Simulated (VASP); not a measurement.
# CuI (F-43m) in VASP: notebook

CuI is run at these levels: r2SCAN; tasks: single point, relaxation of cell and atoms.

Program: VASP 6.6.1. These are calculated values, not measurements. Logs are shortened: lines on timing, memory, paths and dates and some standing lists are left out, and cuts for length are marked.

## 1. The cell of the first run

It takes space group F-43m (No. 216, cubic). Conventional cell: a = 5.979 Å, b = 5.979 Å, c = 5.979 Å, α = 90.00°, β = 90.00°, γ = 90.00°. Within 3.4 Å of Cu (site symmetry -43m) lie 4 I at 2.59 Å. I (site symmetry -43m) has 4 Cu at 2.59 Å within 3.4 Å.

## 2. Single point, r2SCAN

The input, POSCAR:

```
CuI
1.0
    0.0000000000      2.9896250684      2.9896250684
    2.9896250684      0.0000000000      2.9896250684
    2.9896250684      2.9896250684      0.0000000000
Cu I
1 1
Direct
    0.7500000000      0.7500000000      0.7500000000
    0.0000000000      0.0000000000      0.0000000000
```

The input, INCAR.step1:

```
SYSTEM = CuI
ALGO = Normal
EDIFF = 1E-4
ENCUT = 520
GGA = PE
ISMEAR = 0
LASPH = .True.
LCHARG = .False.
LREAL = .False.
LWAVE = .True.
NBANDS = 16
NELM = 60
PREC = Accurate
SIGMA = 0.01
```

The input, INCAR.step2:

```
SYSTEM = CuI
ALGO = Normal
EDIFF = 1E-7
ENCUT = 520
ISIF = 2
ISMEAR = 0
ISTART = 1
LASPH = .True.
LCHARG = .False.
LMIXTAU = .True.
LREAL = .False.
LWAVE = .False.
METAGGA = R2SCAN
NBANDS = 16
NELM = 60
PREC = Accurate
SIGMA = 0.01
```

The input, KPOINTS:

```
k-points
0
Gamma
  6 6 6
  0 0 0
```

Potentials or basis: VASP PAW PBE potentials, release 64 (Cu, I).

The run is started by

```bash
$ cat potpaw_PBE.64/Cu/POTCAR potpaw_PBE.64/I/POTCAR > POTCAR
$ cp INCAR.step1 INCAR
$ mpirun -np 1 vasp_std > vasp.out
$ cp INCAR.step2 INCAR
$ mpirun -np 1 vasp_std > vasp.out
```

OUTCAR:

```text
SYSTEM = CuI
   EDIFF = 1E-7
   ENCUT = 520
   ISIF = 2
   ISMEAR = 0
   ISTART = 1
   LASPH = .True.
   LREAL = .False.
   METAGGA = R2SCAN
   NELM = 60
   PREC = Accurate

 ion  position               nearest neighbor table
   1  0.750  0.750  0.750-   2 2.59   2 2.59   2 2.59   2 2.59
   2  0.000  0.000  0.000-   1 2.59   1 2.59   1 2.59   1 2.59

  LATTYP: Found a face centered cubic cell.
 ALAT       =     5.9792501368

  Lattice vectors:

 A1 = (   0.0000000000,   2.9896250684,   2.9896250684)
 A2 = (   2.9896250684,   0.0000000000,   2.9896250684)
 A3 = (   2.9896250684,   2.9896250684,   0.0000000000)

Analysis of symmetry for initial positions (statically):
=====================================================================
 Subroutine PRICEL returns:
 Original cell was already a primitive cell.

 Routine SETGRP: Setting up the symmetry group for a
 face centered cubic supercell.

 Subroutine GETGRP returns: Found 24 space group operations
 (whereof 24 operations were pure point group operations)
 out of a pool of 48 trial point group operations.

The static configuration has the point symmetry T_d .

Analysis of symmetry for dynamics (positions and initial velocities):
=====================================================================
 Subroutine PRICEL returns:
 Original cell was already a primitive cell.

 Routine SETGRP: Setting up the symmetry group for a
 face centered cubic supercell.

 Subroutine GETGRP returns: Found 24 space group operations
 (whereof 24 operations were pure point group operations)
 out of a pool of 48 trial point group operations.

The dynamic configuration has the point symmetry T_d .

 Subroutine INISYM returns: Found 24 space group operations
 (whereof 24 operations are pure point group operations),
 and found     1 'primitive' translations

----------------------------------------------------------------------------------------

                                     Primitive cell

  volume of cell :      53.4417

  direct lattice vectors                    reciprocal lattice vectors
     0.000000000  2.989625068  2.989625068    -0.167245052  0.167245052  0.167245052
     2.989625068  0.000000000  2.989625068     0.167245052 -0.167245052  0.167245052
     2.989625068  2.989625068  0.000000000     0.167245052  0.167245052 -0.167245052

  length of vectors
     4.227968318  4.227968318  4.227968318     0.289676927  0.289676927  0.289676927

  position of ions in fractional coordinates (direct lattice)
     0.750000000  0.750000000  0.750000000
     0.000000000  0.000000000  0.000000000

  ion indices of the primitive-cell ions
   primitive index   ion index
                 1           1
                 2           2

----------------------------------------------------------------------------------------

 KPOINTS: k-points

Automatic generation of k-mesh.
 Grid dimensions read from file:
 generate k-points for:    6    6    6

 Generating k-lattice:

  Cartesian coordinates                     Fractional coordinates (reciprocal lattice)
    -0.027874175  0.027874175  0.027874175     0.166666667  0.000000000  0.000000000
     0.027874175 -0.027874175  0.027874175     0.000000000  0.166666667  0.000000000
     0.027874175  0.027874175 -0.027874175     0.000000000  0.000000000  0.166666667

  Length of vectors
     0.048279488  0.048279488  0.048279488

  Shift w.r.t. Gamma in fractional coordinates (k-lattice)
     0.000000000  0.000000000  0.000000000

 Subroutine IBZKPT returns following result:
 ===========================================

 Found     16 irreducible k-points:

 Following reciprocal coordinates:
            Coordinates               Weight
  0.000000  0.000000  0.000000      1.000000
  0.166667  0.000000  0.000000      8.000000
  0.333333  0.000000  0.000000      8.000000
  0.500000  0.000000  0.000000      4.000000
  0.166667  0.166667  0.000000      6.000000
  0.333333  0.166667  0.000000     24.000000
[... 8 lines left out ...]
 -0.333333  0.333333  0.166667     24.000000
 -0.333333  0.500000  0.166667     12.000000
   k-points           NKPTS =     16   k-points in BZ     NKDIM =     16   number of bands    NBANDS=     16
   number of dos      NEDOS =    301   number of ions     NIONS =      2
   total plane-waves  NPLWV =  32768
   dimension x,y,z NGX =    32 NGY =   32 NGZ =   32
   dimension x,y,z NGXF=    64 NGYF=   64 NGZF=   64
   ions per type =               1   1
   NGX,Y,Z   is equivalent  to a cutoff of  12.58, 12.58, 12.58 a.u.
   NGXF,Y,Z  is equivalent  to a cutoff of  25.17, 25.17, 25.17 a.u.
 SYSTEM =  CuI
   PREC   = accura    normal or accurate (medium, high low for compatibility)
   ISTART =      1    job   : 0-new  1-cont  2-samecut
   ICHARG =      0    charge: 1-file 2-atom 10-const
   ISPIN  =      1    spin polarized calculation?
   LNONCOLLINEAR =      F non collinear calculations
   LSORBIT =      F    spin-orbit coupling
   LASPH  =      T    aspherical Exc in radial PAW
   ENCUT  =  520.0 eV  38.22 Ry    6.18 a.u.   7.86  7.86  7.86*2*pi/ulx,y,z
   NELM   =     60;   NELMIN=  2; NELMDL=  0     # of ELM steps
   EDIFF  = 0.1E-06   stopping-criterion for ELM
   LREAL  =      F    real-space projection
   EDIFFG = 0.1E-05   stopping-criterion for IOM
   NSW    =      0    number of steps for IOM
   IBRION =     -1    ionic relax: 0-MD 1-quasi-New 2-CG
   NFREE  =      0    steps in history (QN), initial steepest desc. (CG)
   ISIF   =      2    stress and relaxation
   ISYM   =      2    0-nonsym 1-usesym 2-fastsym
   POTIM  = 0.5000    time-step for ionic-motion
   TEBEG  =    0.0;   TEEND  =   0.0 temperature during run
   PSTRESS=    0.0 pullay stress
   NELECT =      18.0000    total number of electrons
   NUPDOWN=      -1.0000    fix difference up-down
   EMIN   =  10.00;   EMAX   =-10.00  energy-range for DOS
   EFERMI =   0.00;   METHOD = LEGACY
   ISMEAR =     0;   SIGMA  =   0.01  broadening in eV -4-tet -1-fermi 0-gaus
   EFERMI_NEDOS =   21; number of points for ismear=-14 and -15
   IALGO  =     38    algorithm
   IMIX   =      4    mixing-type and parameters
     AMIX     =   0.40;   BMIX     =  1.00
     AMIX_MAG =   1.60;   BMIX_MAG =  1.00
  volume/ion in A,a.u.               =      26.72       180.32
  Fermi-wavevector in a.u.,A,eV,Ry     =   1.139040  2.152473 17.652361  1.297412
  Thomas-Fermi vector in A             =   2.275744
   LORBIT       =      0    0 simple, 1 ext, 2 COOP (PROOUT), +10 PAW based schemes
   METAGGA = R2SCAN    functional components
   LHFCALC =     F    Hartree Fock is set to
   AEXX    =    0.0000 exact exchange contribution
   IVDW    =     0    specifies the selected vdW correction
   LEPSILON=     F    determine dielectric tensor
   LRPA    =     F    only Hartree local field effects (RPA)
 non-spin polarized calculation
 Gauss-broadening in eV      SIGMA  =   0.01
  energy-cutoff  :      520.00
  volume of cell :       53.44
 maximum number of plane-waves:      1459
   NGX = 15   NGY = 15   NGZ = 15

 number of electron      18.0000006 magnetization

 Free energy of the ion-electron system (eV)
  ---------------------------------------------------
  ext. energy  EPLUGINS =         0.00000000
  ---------------------------------------------------
  free energy    TOTEN  =       -35.78984440 eV

  energy without entropy =      -35.78984440  energy(sigma->0) =      -35.78984440

 E-fermi :   4.8028     XC(G=0):  -9.6564

 val. band max:        4.7219724625   @ k =   0.0000   0.0000   0.0000
 cond. band min:       6.4618160016   @ k =   0.0000   0.0000   0.0000
 fundamental gap:      1.7398435390
 Fermi energy:         4.8028151296

 k-point     1 :       0.0000    0.0000    0.0000
  band No.  band energies     occupation
      1     -10.0355      2.00000
      2       0.7258      2.00000
      3       0.7258      2.00000
      4       0.7258      2.00000
      5       2.7063      2.00000
      6       2.7063      2.00000
[... 8 lines left out ...]
     15      14.7938      0.00000
     16      14.7938      0.00000

 k-point     2 :       0.1667    0.0000    0.0000
  band No.  band energies     occupation
      1      -9.8906      2.00000
      2       0.2105      2.00000
      3       0.7367      2.00000
      4       0.7368      2.00000
      5       2.6963      2.00000
      6       2.6963      2.00000
[... 8 lines left out ...]
     15      13.8884      0.00000
     16      14.3934      0.00000

 k-point     3 :       0.3333    0.0000    0.0000
  band No.  band energies     occupation
      1      -9.5697      2.00000
      2      -0.8265      2.00000
      3       0.7512      2.00000
      4       0.7512      2.00000
      5       2.7074      2.00000
      6       2.7075      2.00000
[... 8 lines left out ...]
     15      14.4469      0.00000
     16      14.4469      0.00000

 k-point     4 :       0.5000    0.0000    0.0000
  band No.  band energies     occupation
      1      -9.3896      2.00000
      2      -1.3404      2.00000
      3       0.7542      2.00000
      4       0.7543      2.00000
      5       2.7359      2.00000
      6       2.7360      2.00000
[... 8 lines left out ...]
     15      16.2341      0.00000
     16      16.2341      0.00000
[... 172 lines left out ...]
 k-point    14 :       0.5000    0.3333    0.1667
  band No.  band energies     occupation
      1      -9.3468      2.00000
      2      -0.8338      2.00000
      3       0.2073      2.00000
      4       0.6786      2.00000
      5       2.6355      2.00000
      6       2.7215      2.00000
[... 8 lines left out ...]
     15      16.4424      0.00000
     16      17.5577      0.00000

 k-point    15 :      -0.3333    0.3333    0.1667
  band No.  band energies     occupation
      1      -9.2231      2.00000
      2      -0.8876      2.00000
      3      -0.1132      2.00000
      4       0.6344      2.00000
      5       2.5935      2.00000
      6       2.7028      2.00000
[... 8 lines left out ...]
     15      16.6151      0.00000
     16      17.2609      0.00000

 k-point    16 :      -0.3333    0.5000    0.1667
  band No.  band energies     occupation
      1      -9.1652      2.00000
      2      -0.9927      2.00000
      3       0.0401      2.00000
      4       0.5315      2.00000
      5       2.6370      2.00000
      6       2.6512      2.00000
[... 8 lines left out ...]
     15      16.9290      0.00000
     16      17.6138      0.00000

------------------------ aborting loop because EDIFF is reached ----------------------------------------

  FORCE on cell =-STRESS in cart. coord.  units (eV):
  Direction    XX          YY          ZZ          XY          YZ          ZX
  --------------------------------------------------------------------------------------
  -------------------------------------------------------------------------------------
  Total        0.3321748      0.3321748      0.3321748      0.0000000     -0.0000000     -0.0000000
  in kB        9.9585721      9.9585721      9.9585721      0.0000000     -0.0000000     -0.0000000
  external PRESSURE =       9.9585721 kB  Pullay stress =       0.0000000 kB

 VOLUME and BASIS-vectors are now :
 -----------------------------------------------------------------------------
  energy-cutoff  :      520.00
  volume of cell :       53.44
      direct lattice vectors                 reciprocal lattice vectors
     0.000000000  2.989625068  2.989625068    -0.167245052  0.167245052  0.167245052
     2.989625068  0.000000000  2.989625068     0.167245052 -0.167245052  0.167245052
     2.989625068  2.989625068  0.000000000     0.167245052  0.167245052 -0.167245052

 POSITION                                       TOTAL-FORCE (eV/Angst)
 -----------------------------------------------------------------------------------
      4.48444      4.48444      4.48444        -0.000000     -0.000000      0.000000
      0.00000      0.00000      0.00000         0.000000      0.000000     -0.000000
 -----------------------------------------------------------------------------------
    total drift:                                0.000012      0.000012      0.000012

  FREE ENERGIE OF THE ION-ELECTRON SYSTEM (eV)
  ---------------------------------------------------
  free  energy   TOTEN  =       -35.7898444004 eV

  energy  without entropy=      -35.7898444004  energy(sigma->0) =      -35.78984440
```

It took 51 s on 1 thread of Intel Xeon (Emerald Rapids), shared host; peak memory 0.19 GiB.

Results:

```yaml
Free_energy: -35.7898 eV
Pressure: 1.0 GPa
Band_gap_on_the_k_mesh: 1.74 eV
```

Caveat: the PAW data sets were made with another functional, which shifts forces and pressure a little; spin-orbit coupling is left out, which moves the levels of the heavy elements.

(Continued in part 2 of 2.)
